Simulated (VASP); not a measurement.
# CaF2 (Fm-3m) in VASP: notebook

The runs below take CaF2 through single point, with PBE.

Program: VASP 6.6.1. These are calculated values, not measurements. Logs are shortened: lines on timing, memory, paths and dates and some standing lists are left out, and cuts for length are marked.

### 1 The cell of the first run

It takes space group Fm-3m (No. 225, cubic). The conventional cell has a = 5.463 Å, b = 5.463 Å, c = 5.463 Å, α = 90.00°, β = 90.00°, γ = 90.00°. Ca (site symmetry m-3m) has 8 F at 2.37 Å within 3.1 Å. F (site symmetry -43m) has 4 Ca at 2.37 Å and 6 F at 2.73 Å within 3.1 Å.

### 2 Single point, PBE

The input, INCAR:

```
PREC     = Accurate       # precision mode
ENCUT    = 600            # plane-wave cutoff, eV
EDIFF    = 1E-6           # SCF threshold, eV
ISMEAR   = 0              # smearing method
SIGMA    = 0.1            # smearing width, eV
LREAL    = F              # projectors in reciprocal space
LASPH    = T              # aspherical terms in the spheres
NELM     = 120            # most SCF steps
ALGO     = Normal         # electronic algorithm
ISIF     = 2              # what is computed and relaxed
LWAVE    = F              # write WAVECAR
LCHARG   = F              # write CHGCAR
GGA      = PE             # functional
NBANDS   = 19             # bands
GGA_COMPAT= F
```

The input, KPOINTS:

```
Automatic mesh
0
Gamma
  6 6 6
```

The input, POSCAR:

```
CaF2
1.0
    0.0000000000      2.7316045000      2.7316045000
    2.7316045000      0.0000000000      2.7316045000
    2.7316045000      2.7316045000      0.0000000000
Ca F
1 2
Direct
    0.0000000000      0.0000000000      0.0000000000
    0.2500000000      0.2500000000      0.2500000000
    0.7500000000      0.7500000000      0.7500000000
```

Potentials or basis: VASP PAW PBE potentials, release 64 (Ca_sv, F).

On the command line:

```bash
$ cat potpaw_PBE.64/Ca_sv/POTCAR potpaw_PBE.64/F/POTCAR > POTCAR
$ mpirun -np 1 vasp_std > vasp.out
```

OUTCAR:

```text
PREC = Accurate
   ENCUT = 600
   EDIFF = 1E-6
   ISMEAR = 0
   LREAL = F
   LASPH = T
   NELM = 120
   ISIF = 2
   GGA = PE

 ion  position               nearest neighbor table
   1  0.000  0.000  0.000-   2 2.37   3 2.37   3 2.37   3 2.37   3 2.37   2 2.37   2 2.37   2 2.37

   2  0.250  0.250  0.250-   1 2.37   1 2.37   1 2.37   1 2.37
   3  0.750  0.750  0.750-   1 2.37   1 2.37   1 2.37   1 2.37

  LATTYP: Found a face centered cubic cell.
 ALAT       =     5.4632090000

  Lattice vectors:

 A1 = (   0.0000000000,   2.7316045000,   2.7316045000)
 A2 = (   2.7316045000,   0.0000000000,   2.7316045000)
 A3 = (   2.7316045000,   2.7316045000,   0.0000000000)

Analysis of symmetry for initial positions (statically):
=====================================================================
 Subroutine PRICEL returns:
 Original cell was already a primitive cell.

 Routine SETGRP: Setting up the symmetry group for a
 face centered cubic supercell.

 Subroutine GETGRP returns: Found 48 space group operations
 (whereof 48 operations were pure point group operations)
 out of a pool of 48 trial point group operations.

The static configuration has the point symmetry O_h .

Analysis of symmetry for dynamics (positions and initial velocities):
=====================================================================
 Subroutine PRICEL returns:
 Original cell was already a primitive cell.

 Routine SETGRP: Setting up the symmetry group for a
 face centered cubic supercell.

 Subroutine GETGRP returns: Found 48 space group operations
 (whereof 48 operations were pure point group operations)
 out of a pool of 48 trial point group operations.

The dynamic configuration has the point symmetry O_h .

 Subroutine INISYM returns: Found 48 space group operations
 (whereof 48 operations are pure point group operations),
 and found     1 'primitive' translations

----------------------------------------------------------------------------------------

                                     Primitive cell

  volume of cell :      40.7646

  direct lattice vectors                    reciprocal lattice vectors
     0.000000000  2.731604500  2.731604500    -0.183042604  0.183042604  0.183042604
     2.731604500  0.000000000  2.731604500     0.183042604 -0.183042604  0.183042604
     2.731604500  2.731604500  0.000000000     0.183042604  0.183042604 -0.183042604

  length of vectors
     3.863072131  3.863072131  3.863072131     0.317039090  0.317039090  0.317039090

  position of ions in fractional coordinates (direct lattice)
     0.000000000  0.000000000  0.000000000
     0.250000000  0.250000000  0.250000000
     0.750000000  0.750000000  0.750000000

  ion indices of the primitive-cell ions
   primitive index   ion index
                 1           1
                 2           2
                 3           3

----------------------------------------------------------------------------------------

 KPOINTS: Automatic mesh

Automatic generation of k-mesh.
 Grid dimensions read from file:
 generate k-points for:    6    6    6

 Generating k-lattice:

  Cartesian coordinates                     Fractional coordinates (reciprocal lattice)
    -0.030507101  0.030507101  0.030507101     0.166666667  0.000000000  0.000000000
     0.030507101 -0.030507101  0.030507101     0.000000000  0.166666667  0.000000000
     0.030507101  0.030507101 -0.030507101     0.000000000  0.000000000  0.166666667

  Length of vectors
     0.052839848  0.052839848  0.052839848

  Shift w.r.t. Gamma in fractional coordinates (k-lattice)
     0.000000000  0.000000000  0.000000000

 Subroutine IBZKPT returns following result:
 ===========================================

 Found     16 irreducible k-points:

 Following reciprocal coordinates:
            Coordinates               Weight
  0.000000  0.000000  0.000000      1.000000
  0.166667  0.000000  0.000000      8.000000
  0.333333  0.000000  0.000000      8.000000
  0.500000  0.000000  0.000000      4.000000
  0.166667  0.166667  0.000000      6.000000
  0.333333  0.166667  0.000000     24.000000
[... 8 lines left out ...]
 -0.333333  0.333333  0.166667     24.000000
 -0.333333  0.500000  0.166667     12.000000
   k-points           NKPTS =     16   k-points in BZ     NKDIM =     16   number of bands    NBANDS=     19
   number of dos      NEDOS =    301   number of ions     NIONS =      3
   total plane-waves  NPLWV =  32768
   dimension x,y,z NGX =    32 NGY =   32 NGZ =   32
   dimension x,y,z NGXF=    64 NGYF=   64 NGZF=   64
   ions per type =               1   2
   NGX,Y,Z   is equivalent  to a cutoff of  13.77, 13.77, 13.77 a.u.
   NGXF,Y,Z  is equivalent  to a cutoff of  27.54, 27.54, 27.54 a.u.
 SYSTEM =  unknown system
   PREC   = accura    normal or accurate (medium, high low for compatibility)
   ISTART =      0    job   : 0-new  1-cont  2-samecut
   ICHARG =      2    charge: 1-file 2-atom 10-const
   ISPIN  =      1    spin polarized calculation?
   LNONCOLLINEAR =      F non collinear calculations
   LSORBIT =      F    spin-orbit coupling
   LASPH  =      T    aspherical Exc in radial PAW
   ENCUT  =  600.0 eV  44.10 Ry    6.64 a.u.   7.72  7.72  7.72*2*pi/ulx,y,z
   NELM   =    120;   NELMIN=  2; NELMDL= -5     # of ELM steps
   EDIFF  = 0.1E-05   stopping-criterion for ELM
   LREAL  =      F    real-space projection
   EDIFFG = 0.1E-04   stopping-criterion for IOM
   NSW    =      0    number of steps for IOM
   IBRION =     -1    ionic relax: 0-MD 1-quasi-New 2-CG
   NFREE  =      0    steps in history (QN), initial steepest desc. (CG)
   ISIF   =      2    stress and relaxation
   ISYM   =      2    0-nonsym 1-usesym 2-fastsym
   POTIM  = 0.5000    time-step for ionic-motion
   TEBEG  =    0.0;   TEEND  =   0.0 temperature during run
   PSTRESS=    0.0 pullay stress
   NELECT =      24.0000    total number of electrons
   NUPDOWN=      -1.0000    fix difference up-down
   EMIN   =  10.00;   EMAX   =-10.00  energy-range for DOS
   EFERMI =   0.00;   METHOD = LEGACY
   ISMEAR =     0;   SIGMA  =   0.10  broadening in eV -4-tet -1-fermi 0-gaus
   EFERMI_NEDOS =   21; number of points for ismear=-14 and -15
   IALGO  =     38    algorithm
   IMIX   =      4    mixing-type and parameters
     AMIX     =   0.40;   BMIX     =  1.00
     AMIX_MAG =   1.60;   BMIX_MAG =  1.00
  volume/ion in A,a.u.               =      13.59        91.70
  Fermi-wavevector in a.u.,A,eV,Ry     =   1.372095  2.592883 25.614926  1.882644
  Thomas-Fermi vector in A             =   2.497733
   LORBIT       =      0    0 simple, 1 ext, 2 COOP (PROOUT), +10 PAW based schemes
   GGA     = PE    functional components
   LHFCALC =     F    Hartree Fock is set to
   AEXX    =    0.0000 exact exchange contribution
   IVDW    =     0    specifies the selected vdW correction
   LEPSILON=     F    determine dielectric tensor
   LRPA    =     F    only Hartree local field effects (RPA)
 non-spin polarized calculation
 Gauss-broadening in eV      SIGMA  =   0.10
  energy-cutoff  :      600.00
  volume of cell :       40.76
 maximum number of plane-waves:      1380
   NGX = 15   NGY = 15   NGZ = 15

 number of electron      23.9999989 magnetization

 Free energy of the ion-electron system (eV)
  ---------------------------------------------------
  ext. energy  EPLUGINS =         0.00000000
  ---------------------------------------------------
  free energy    TOTEN  =       -17.33400090 eV

  energy without entropy =      -17.33400090  energy(sigma->0) =      -17.33400090

 E-fermi :  -0.4046     XC(G=0):  -9.6280

 val. band max:       -0.9752282523   @ k =   0.5000   0.5000   0.0000
 cond. band min:       6.3010922472   @ k =   0.0000   0.0000   0.0000
 fundamental gap:      7.2763204996
 Fermi energy:        -0.4046026210

 k-point     1 :       0.0000    0.0000    0.0000
  band No.  band energies     occupation
      1     -37.0022      2.00000
      2     -20.9083      2.00000
      3     -20.1378      2.00000
      4     -17.9415      2.00000
      5     -17.9415      2.00000
      6     -17.9415      2.00000
[... 11 lines left out ...]
     18      10.2472      0.00000
     19      15.9690      0.00000

 k-point     2 :       0.1667    0.0000    0.0000
  band No.  band energies     occupation
      1     -36.9939      2.00000
      2     -20.9712      2.00000
      3     -20.2097      2.00000
      4     -17.9519      2.00000
      5     -17.9519      2.00000
      6     -17.8237      2.00000
[... 11 lines left out ...]
     18      10.1792      0.00000
     19      14.8320      0.00000

 k-point     3 :       0.3333    0.0000    0.0000
  band No.  band energies     occupation
      1     -36.9772      2.00000
      2     -21.0359      2.00000
      3     -20.4192      2.00000
      4     -17.9727      2.00000
      5     -17.9727      2.00000
      6     -17.5760      2.00000
[... 11 lines left out ...]
     18      10.0438      0.00000
     19      13.2556      0.00000

 k-point     4 :       0.5000    0.0000    0.0000
  band No.  band energies     occupation
      1     -36.9689      2.00000
      2     -21.0300      2.00000
      3     -20.5618      2.00000
      4     -17.9830      2.00000
      5     -17.9830      2.00000
      6     -17.4491      2.00000
[... 231 lines left out ...]
     18      10.9970      0.00000
     19      14.3063      0.00000

 k-point    15 :      -0.3333    0.3333    0.1667
  band No.  band energies     occupation
      1     -36.9606      2.00000
      2     -20.9266      2.00000
      3     -20.8149      2.00000
      4     -18.0255      2.00000
      5     -17.6942      2.00000
      6     -17.5721      2.00000
[... 11 lines left out ...]
     18      12.2876      0.00000
     19      13.5889      0.00000

 k-point    16 :      -0.3333    0.5000    0.1667
  band No.  band energies     occupation
      1     -36.9578      2.00000
      2     -21.0722      2.00000
      3     -20.6830      2.00000
      4     -18.0469      2.00000
      5     -17.8074      2.00000
      6     -17.4323      2.00000
[... 11 lines left out ...]
     18      13.5564      0.00000
     19      13.6020      0.00000

------------------------ aborting loop because EDIFF is reached ----------------------------------------

  FORCE on cell =-STRESS in cart. coord.  units (eV):
  Direction    XX          YY          ZZ          XY          YZ          ZX
  --------------------------------------------------------------------------------------
  -------------------------------------------------------------------------------------
  Total        0.6024313      0.6024313      0.6024313      0.0000000      0.0000000     -0.0000000
  in kB       23.6774360     23.6774360     23.6774360      0.0000000      0.0000000     -0.0000000
  external PRESSURE =      23.6774360 kB  Pullay stress =       0.0000000 kB

 VOLUME and BASIS-vectors are now :
 -----------------------------------------------------------------------------
  energy-cutoff  :      600.00
  volume of cell :       40.76
      direct lattice vectors                 reciprocal lattice vectors
     0.000000000  2.731604500  2.731604500    -0.183042604  0.183042604  0.183042604
     2.731604500  0.000000000  2.731604500     0.183042604 -0.183042604  0.183042604
     2.731604500  2.731604500  0.000000000     0.183042604  0.183042604 -0.183042604

 POSITION                                       TOTAL-FORCE (eV/Angst)
 -----------------------------------------------------------------------------------
      0.00000      0.00000      0.00000         0.000000     -0.000000      0.000000
      1.36580      1.36580      1.36580         0.000000     -0.000000     -0.000000
      4.09741      4.09741      4.09741        -0.000000      0.000000      0.000000
 -----------------------------------------------------------------------------------
    total drift:                                0.000000     -0.000000      0.000000

  FREE ENERGIE OF THE ION-ELECTRON SYSTEM (eV)
  ---------------------------------------------------
  free  energy   TOTEN  =       -17.3340009028 eV

  energy  without entropy=      -17.3340009028  energy(sigma->0) =      -17.33400090
```

Run time: 25 s. Hardware: 1 thread of Intel Xeon 8259CL, shared host; peak memory 0.18 GiB.

What came out:

```
Free energy            : -17.3340 eV
Pressure               : 2.4 GPa
Band gap on the k mesh : 7.28 eV (least direct gap 7.53 eV)
```

Levels at points of the mesh, in eV from the valence-band top:
| k point | band 9 | band 10 | band 11 | band 12 | band 13 | band 14 | band 15 | band 16 |
| --- | --- | --- | --- | --- | --- | --- | --- | --- |
| (0.00, 0.00, 0.00) | -2.11 | -0.26 | -0.26 | -0.26 | 7.28 | 9.17 | 9.17 | 11.22 |
| (0.50, 0.00, 0.00) | -1.29 | -1.24 | -0.83 | -0.83 | 9.38 | 9.38 | 9.74 | 10.73 |
| (0.50, 0.50, 0.00) | -1.64 | -0.36 | -0.36 | 0.00 | 8.12 | 9.51 | 10.08 | 10.86 |

A k mesh can miss the band edges.

(Part 1 of 2 ends here.)
